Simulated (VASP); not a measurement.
Wanted: the native input for a VASP 6.6.1 run.

| Quantity | Value |
| --- | --- |
| Task | electric field gradients |
| Functional | LDA |
| Potentials or basis | VASP PAW LDA potentials, release 64 (Li_sv) |
| Cutoff | 520 eV |
| k mesh | 12 × 12 × 12 |
| Occupations | fermi-dirac, width 0.08 eV |
| Spin | no spin polarisation |
| Dipole correction | no |
| Further INCAR settings | ALGO = Normal; EDIFF = 1e-08; NBANDS = 12 |

The structure of Li lies in POSCAR:

```
Li
1.0
    1.5188472484      0.8769068677      7.4333932688
   -1.5188472484      0.8769068677      7.4333932688
    0.0000000000     -1.7538137355      7.4333932688
Li
3
Direct
    0.0000000000      0.0000000000      0.0000000000
    0.2220000000      0.2220000000      0.2220000000
    0.7780000000      0.7780000000      0.7780000000
```

One way to write it, as run:

INCAR

```
SYSTEM = Li
PREC = Accurate
ENCUT = 520
EDIFF = 1E-8
ISMEAR = -1
SIGMA = 0.08
LREAL = .False.
LASPH = .True.
NELM = 60
ALGO = Normal
ISIF = 2
LWAVE = .False.
LCHARG = .False.
LEFG = .True.
NBANDS = 12
```

KPOINTS

```
regular mesh
0
Gamma
  12 12 12
  0 0 0
```

Potentials or basis: VASP PAW LDA potentials, release 64 (Li_sv).

Launch:

```bash
$ cat potpaw_LDA.64/Li_sv/POTCAR > POTCAR
$ mpirun -np 1 vasp_std > vasp.out
```

Results of the run:

```yaml
Largest_force: 0.010 eV/Å
Band_gap_on_the_k_mesh: zero (an odd number of electrons rules out a gap without spin polarisation)
Largest_electric_field_gradient_by_atom: Li +0.05, +0.07 (each value once) V/Å²
```

Caveat: without QUAD_EFG the Cq values of the log hold for a quadrupole moment of 1 mb, not for the nuclei.

Wall time 15 min on 1 thread of Intel Xeon 8259CL, on a shared host, peak memory 0.39 GiB.
